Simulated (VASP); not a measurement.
# K2BRu2 (P4mm) in VASP: notebook

The runs below take K2BRu2 through single point, relaxation of cell and atoms, with PBE.

Everything below comes from runs of VASP 6.6.1. Logs are shortened: lines on timing, memory, paths and dates and some standing lists are left out, and cuts for length are marked.

## (1) The cell of the first run

It takes space group P4mm (No. 99, tetragonal). The conventional cell has a = 4.085 Å, b = 4.085 Å, c = 6.070 Å, α = 90.00°, β = 90.00°, γ = 90.00°. Within 3.8 Å of K (site symmetry 2mm) lie 4 K at 2.89 Å and 2 Ru at 3.03 to 3.04 Å and 2 B at 3.25 Å. B (site symmetry 4mm) has 4 Ru at 2.11 Å within 2.8 Å. Within 2.9 Å of Ru (site symmetry 2mm) lie 2 B at 2.11 Å and 4 Ru at 2.89 Å.

The cell was generated, and may not be a known phase.

## (2) Single point, PBE

The input, INCAR:

```
PREC = Accurate ; ENCUT = 520
EDIFF = 1E-6 ; ISMEAR = 0
SIGMA = 0.1 ; LREAL = False
LASPH = True ; NELM = 80
ALGO = Fast ; ISIF = 2
LWAVE = False ; LCHARG = True
GGA = PE ; LELF = True
LVHAR = True ; NBANDS = 32
```

The input, KPOINTS:

```
Automatic mesh
0
Gamma
  4 4 4
```

The input, POSCAR:

```
K2BRu2
1.0
    4.0851977713      0.0000000000      0.0000000000
    0.0000000000      4.0851977713      0.0000000000
    0.0000000000      0.0000000000      6.0699541739
K B Ru
2 1 2
Direct
    0.5000000000      0.0000000000      0.0608889248
    0.0000000000      0.5000000000      0.0608889248
    0.0000000000      0.0000000000      0.6437173331
    0.5000000000      0.0000000000      0.5596255637
    0.0000000000      0.5000000000      0.5596255637
```

Potentials or basis: VASP PAW PBE potentials, release 64 (K_sv, B, Ru_pv).

Command:

```console
$ cat potpaw_PBE.64/K_sv/POTCAR potpaw_PBE.64/B/POTCAR potpaw_PBE.64/Ru_pv/POTCAR > POTCAR
$ mpirun -np 1 vasp_std > vasp.out
```

OUTCAR:

```text
PREC = Accurate
   ENCUT = 520
   EDIFF = 1E-6
   ISMEAR = 0
   LREAL = False
   LASPH = True
   NELM = 80
   ISIF = 2
   GGA = PE

 ion  position               nearest neighbor table
   1  0.500  0.000  0.061-   2 2.89   2 2.89   2 2.89   2 2.89   4 3.03   4 3.04
   2  0.000  0.500  0.061-   1 2.89   1 2.89   1 2.89   1 2.89   5 3.03   5 3.04
   3  0.000  0.000  0.644-   4 2.11   5 2.11   5 2.11   4 2.11
   4  0.500  0.000  0.560-   3 2.11   3 2.11   5 2.89   5 2.89   5 2.89   5 2.89   1 3.03   1 3.04

   5  0.000  0.500  0.560-   3 2.11   3 2.11   4 2.89   4 2.89   4 2.89   4 2.89   2 3.03   2 3.04

  LATTYP: Found a simple tetragonal cell.
 ALAT       =     4.0851977713
 C/A-ratio  =     1.4858409589

  Lattice vectors:

 A1 = (   4.0851977713,   0.0000000000,   0.0000000000)
 A2 = (   0.0000000000,   4.0851977713,   0.0000000000)
 A3 = (   0.0000000000,   0.0000000000,   6.0699541739)

Analysis of symmetry for initial positions (statically):
=====================================================================
 Subroutine PRICEL returns:
 Original cell was already a primitive cell.

 Routine SETGRP: Setting up the symmetry group for a
 simple tetragonal supercell.

 Subroutine GETGRP returns: Found  8 space group operations
 (whereof  8 operations were pure point group operations)
 out of a pool of 16 trial point group operations.

The static configuration has the point symmetry C_4v.

Analysis of symmetry for dynamics (positions and initial velocities):
=====================================================================
 Subroutine PRICEL returns:
 Original cell was already a primitive cell.

 Routine SETGRP: Setting up the symmetry group for a
 simple tetragonal supercell.

 Subroutine GETGRP returns: Found  8 space group operations
 (whereof  8 operations were pure point group operations)
 out of a pool of 16 trial point group operations.

The dynamic configuration has the point symmetry C_4v.

 Subroutine INISYM returns: Found  8 space group operations
 (whereof  8 operations are pure point group operations),
 and found     1 'primitive' translations

----------------------------------------------------------------------------------------

                                     Primitive cell

  volume of cell :     101.3005

  direct lattice vectors                    reciprocal lattice vectors
     4.085197771  0.000000000  0.000000000     0.244786191  0.000000000  0.000000000
     0.000000000  4.085197771  0.000000000     0.000000000  0.244786191  0.000000000
     0.000000000  0.000000000  6.069954174     0.000000000  0.000000000  0.164745890

  length of vectors
     4.085197771  4.085197771  6.069954174     0.244786191  0.244786191  0.164745890

  position of ions in fractional coordinates (direct lattice)
     0.500000000  0.000000000  0.060888925
     0.000000000  0.500000000  0.060888925
     0.000000000  0.000000000  0.643717333
     0.500000000  0.000000000  0.559625564
     0.000000000  0.500000000  0.559625564

  ion indices of the primitive-cell ions
   primitive index   ion index
                 1           1
                 2           2
                 3           3
                 4           4
                 5           5

----------------------------------------------------------------------------------------

 KPOINTS: Automatic mesh

Automatic generation of k-mesh.
 Grid dimensions read from file:
 generate k-points for:    4    4    4

 Generating k-lattice:

  Cartesian coordinates                     Fractional coordinates (reciprocal lattice)
     0.061196548  0.000000000  0.000000000     0.250000000  0.000000000  0.000000000
     0.000000000  0.061196548  0.000000000     0.000000000  0.250000000  0.000000000
     0.000000000  0.000000000  0.041186472     0.000000000  0.000000000  0.250000000

  Length of vectors
     0.061196548  0.061196548  0.041186472

  Shift w.r.t. Gamma in fractional coordinates (k-lattice)
     0.000000000  0.000000000  0.000000000

 Subroutine IBZKPT returns following result:
 ===========================================

 Found     18 irreducible k-points:

 Following reciprocal coordinates:
            Coordinates               Weight
  0.000000  0.000000  0.000000      1.000000
  0.250000  0.000000  0.000000      4.000000
  0.500000  0.000000  0.000000      2.000000
  0.250000  0.250000  0.000000      4.000000
  0.500000  0.250000  0.000000      4.000000
  0.500000  0.500000  0.000000      1.000000
[... 10 lines left out ...]
  0.500000  0.250000  0.500000      4.000000
  0.500000  0.500000  0.500000      1.000000
   k-points           NKPTS =     18   k-points in BZ     NKDIM =     18   number of bands    NBANDS=     32
   number of dos      NEDOS =    301   number of ions     NIONS =      5
   total plane-waves  NPLWV =  43200
   dimension x,y,z NGX =    30 NGY =   30 NGZ =   48
   dimension x,y,z NGXF=    60 NGYF=   60 NGZF=   96
   ions per type =               2   1   2
   NGX,Y,Z   is equivalent  to a cutoff of  12.21, 12.21, 13.15 a.u.
   NGXF,Y,Z  is equivalent  to a cutoff of  24.42, 24.42, 26.29 a.u.
 SYSTEM =  unknown system
   PREC   = accura    normal or accurate (medium, high low for compatibility)
   ISTART =      0    job   : 0-new  1-cont  2-samecut
   ICHARG =      2    charge: 1-file 2-atom 10-const
   ISPIN  =      1    spin polarized calculation?
   LNONCOLLINEAR =      F non collinear calculations
   LSORBIT =      F    spin-orbit coupling
   LASPH  =      T    aspherical Exc in radial PAW
   ENCUT  =  520.0 eV  38.22 Ry    6.18 a.u.   7.60  7.60 11.29*2*pi/ulx,y,z
   NELM   =     80;   NELMIN=  2; NELMDL= -5     # of ELM steps
   EDIFF  = 0.1E-05   stopping-criterion for ELM
   LREAL  =      F    real-space projection
   EDIFFG = 0.1E-04   stopping-criterion for IOM
   NSW    =      0    number of steps for IOM
   IBRION =     -1    ionic relax: 0-MD 1-quasi-New 2-CG
   NFREE  =      0    steps in history (QN), initial steepest desc. (CG)
   ISIF   =      2    stress and relaxation
   ISYM   =      2    0-nonsym 1-usesym 2-fastsym
   POTIM  = 0.5000    time-step for ionic-motion
   TEBEG  =    0.0;   TEEND  =   0.0 temperature during run
   PSTRESS=    0.0 pullay stress
   NELECT =      49.0000    total number of electrons
   NUPDOWN=      -1.0000    fix difference up-down
   EMIN   =  10.00;   EMAX   =-10.00  energy-range for DOS
   EFERMI =   0.00;   METHOD = LEGACY
   ISMEAR =     0;   SIGMA  =   0.10  broadening in eV -4-tet -1-fermi 0-gaus
   EFERMI_NEDOS =   21; number of points for ismear=-14 and -15
   IALGO  =     68    algorithm
   IMIX   =      4    mixing-type and parameters
     AMIX     =   0.40;   BMIX     =  1.00
     AMIX_MAG =   1.60;   BMIX_MAG =  1.00
  volume/ion in A,a.u.               =      20.26       136.72
  Fermi-wavevector in a.u.,A,eV,Ry     =   1.285098  2.428484 22.469715  1.651477
  Thomas-Fermi vector in A             =   2.417253
   LORBIT       =      0    0 simple, 1 ext, 2 COOP (PROOUT), +10 PAW based schemes
   GGA     = PE    functional components
   LHFCALC =     F    Hartree Fock is set to
   AEXX    =    0.0000 exact exchange contribution
   IVDW    =     0    specifies the selected vdW correction
   LEPSILON=     F    determine dielectric tensor
   LRPA    =     F    only Hartree local field effects (RPA)
 non-spin polarized calculation
 RMM-DIIS sequential band-by-band and
 Gauss-broadening in eV      SIGMA  =   0.10
  energy-cutoff  :      520.00
  volume of cell :      101.30
 maximum number of plane-waves:      2752
   NGX = 15   NGY = 15   NGZ = 23

 number of electron      49.0000018 magnetization

 Free energy of the ion-electron system (eV)
  ---------------------------------------------------
  ext. energy  EPLUGINS =         0.00000000
  ---------------------------------------------------
  free energy    TOTEN  =       -22.58407178 eV

  energy without entropy =      -22.55017857  energy(sigma->0) =      -22.56712518

 E-fermi :   4.7176     XC(G=0): -10.0469

 val. band max:        4.6555111687   @ k =   0.0000   0.0000   0.5000
 cond. band min:       4.7194315692   @ k =   0.5000   0.0000   0.2500
 fundamental gap:      0.0639204005
 Fermi energy:         4.7176316738

 k-point     1 :       0.0000    0.0000    0.0000
  band No.  band energies     occupation
      1     -37.5068      2.00000
      2     -37.5068      2.00000
      3     -37.1733      2.00000
      4     -37.1372      2.00000
      5     -37.1372      2.00000
      6     -37.1190      2.00000
[... 24 lines left out ...]
     31       7.5366      0.00000
     32       9.7669      0.00000

 k-point     2 :       0.2500    0.0000    0.0000
  band No.  band energies     occupation
      1     -37.4865      2.00000
      2     -37.4852      2.00000
      3     -37.1656      2.00000
      4     -37.1612      2.00000
      5     -37.1596      2.00000
      6     -37.1269      2.00000
[... 24 lines left out ...]
     31       8.4368      0.00000
     32       8.5409      0.00000

 k-point     3 :       0.5000    0.0000    0.0000
  band No.  band energies     occupation
      1     -37.4627      2.00000
      2     -37.4602      2.00000
      3     -37.1895      2.00000
      4     -37.1853      2.00000
      5     -37.1461      2.00000
      6     -37.1459      2.00000
[... 24 lines left out ...]
     31       9.1238      0.00000
     32      11.1155      0.00000

 k-point     4 :       0.2500    0.2500    0.0000
  band No.  band energies     occupation
      1     -37.5551      2.00000
      2     -37.3930      2.00000
      3     -37.2459      2.00000
      4     -37.1596      2.00000
      5     -37.1324      2.00000
      6     -37.1011      2.00000
[... 444 lines left out ...]
     31       8.2887      0.00000
     32       8.7024      0.00000

 k-point    17 :       0.5000    0.2500    0.5000
  band No.  band energies     occupation
      1     -37.5768      2.00000
      2     -37.3456      2.00000
      3     -37.2889      2.00000
      4     -37.1462      2.00000
      5     -37.1460      2.00000
      6     -37.0862      2.00000
[... 24 lines left out ...]
     31       8.2906      0.00000
     32       8.8804      0.00000

 k-point    18 :       0.5000    0.5000    0.5000
  band No.  band energies     occupation
      1     -37.6243      2.00000
      2     -37.3310      2.00000
      3     -37.2974      2.00000
      4     -37.1461      2.00000
      5     -37.1461      2.00000
      6     -37.0445      2.00000
[... 24 lines left out ...]
     31       8.2877      0.00000
     32       8.5985      0.00000

------------------------ aborting loop because EDIFF is reached ----------------------------------------

  FORCE on cell =-STRESS in cart. coord.  units (eV):
  Direction    XX          YY          ZZ          XY          YZ          ZX
  --------------------------------------------------------------------------------------
  -------------------------------------------------------------------------------------
  Total        0.0711334      0.0711334      0.0630058      0.0000000      0.0000000     -0.0000000
  in kB        1.1250519      1.1250519      0.9965057      0.0000000      0.0000000     -0.0000000
  external PRESSURE =       1.0822032 kB  Pullay stress =       0.0000000 kB

 VOLUME and BASIS-vectors are now :
 -----------------------------------------------------------------------------
  energy-cutoff  :      520.00
  volume of cell :      101.30
      direct lattice vectors                 reciprocal lattice vectors
     4.085197771  0.000000000  0.000000000     0.244786191  0.000000000  0.000000000
     0.000000000  4.085197771  0.000000000     0.000000000  0.244786191  0.000000000
     0.000000000  0.000000000  6.069954174     0.000000000  0.000000000  0.164745890

 POSITION                                       TOTAL-FORCE (eV/Angst)
 -----------------------------------------------------------------------------------
      2.04260      0.00000      0.36959        -0.000000      0.000000      0.004484
      0.00000      2.04260      0.36959        -0.000000     -0.000000      0.004484
      0.00000      0.00000      3.90733        -0.000000      0.000000      0.007945
      2.04260      0.00000      3.39690        -0.000000      0.000000     -0.008456
      0.00000      2.04260      3.39690         0.000000      0.000000     -0.008456
 -----------------------------------------------------------------------------------
    total drift:                                0.000000      0.000000     -0.001373

  FREE ENERGIE OF THE ION-ELECTRON SYSTEM (eV)
  ---------------------------------------------------
  free  energy   TOTEN  =       -22.5840717813 eV

  energy  without entropy=      -22.5501785712  energy(sigma->0) =      -22.56712518
```

Run time: 74 s. Hardware: 1 thread of AMD EPYC 7R13 (Zen 3), shared host; peak memory 0.2 GiB.

Results:

| Quantity | Value |
| --- | --- |
| Free energy | -22.5841 eV |
| Pressure | 0.1 GPa |
| Largest force | 0.008 eV/Å |
| Band gap on the k mesh | zero (an odd number of electrons rules out a gap without spin polarisation) |

Forces in eV/Å, atoms in the order of the input:
```
K    0.000  0.000  0.004
K    0.000  0.000  0.004
B    0.000  0.000  0.008
Ru   0.000  0.000 -0.008
Ru   0.000  0.000 -0.008
```

Caveat: the k points lie up to 0.38 Å⁻¹ apart, too coarse for converged energies and pressures of a metal.

(Continued in part 2 of 2.)

The gap in the log of VASP goes by the Fermi energy; the results here count the filled bands.